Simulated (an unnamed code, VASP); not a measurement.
## Two plane-wave programs on PbF2

```xyz
3
Lattice="3.2907 0.0000 0.0000 0.0000 3.2907 0.0000 0.0000 0.0000 6.4925" Properties=species:S:1:pos:R:3 pbc="T T T"
Pb    1.6453    1.6453    0.0000
F     0.0000    0.0000    1.2469
F     0.0000    0.0000    5.2456
```

Alike in both runs: functional PBE; k mesh 8 × 8 × 4; occupations gaussian, width 0.02 eV; no spin polarisation.

The unnamed code relaxed the structure, and its values are those at the end. VASP's run is a single point on that final structure, the one shown.

|  | VASP | unnamed code |
| --- | --- | --- |
| version | VASP 6.6.1 | unnamed code |
| potentials or method | VASP PAW PBE potentials, release 64 (Pb_d, F) | scalar-relativistic, plane waves, PAW |
| plane-wave cutoff (eV) | 520 | 420 |
| valence electrons in the cell | 28 | 28 |

VASP gave:

```
gap on the k mesh at the Fermi level (eV) : 3.00
least direct gap on the mesh (eV)         : 3.02
pressure (GPa)                            : -0.2
```

Which values does the unnamed code return?

gap on the k mesh at the Fermi level (eV): 3.01; least direct gap on the mesh (eV): 3.02; pressure (GPa): 0.0.

Neither program's run includes spin-orbit coupling.

Run times:

|  | unnamed code | VASP |
| --- | --- | --- |
| wall time | 3.5 s | not given |
| run on | 1 thread | 1 core |
| processor | Intel Xeon 6975P-C (Granite Rapids) | Intel Xeon Platinum 8488C (Sapphire Rapids) |
| launch command | `dft run input.yaml --threads 1 --pin off --max-ram 2560MiB --backend cpu --events-out ev --progress --plain --runs-dir out` | `mpirun -np 1 vasp_std > vasp.out` |

Each run was timed once on a shared host, so it is rough. The unnamed code's time covers its whole relaxation, of 2 steps. The unnamed code was a development build. These times show the scale of the cost.
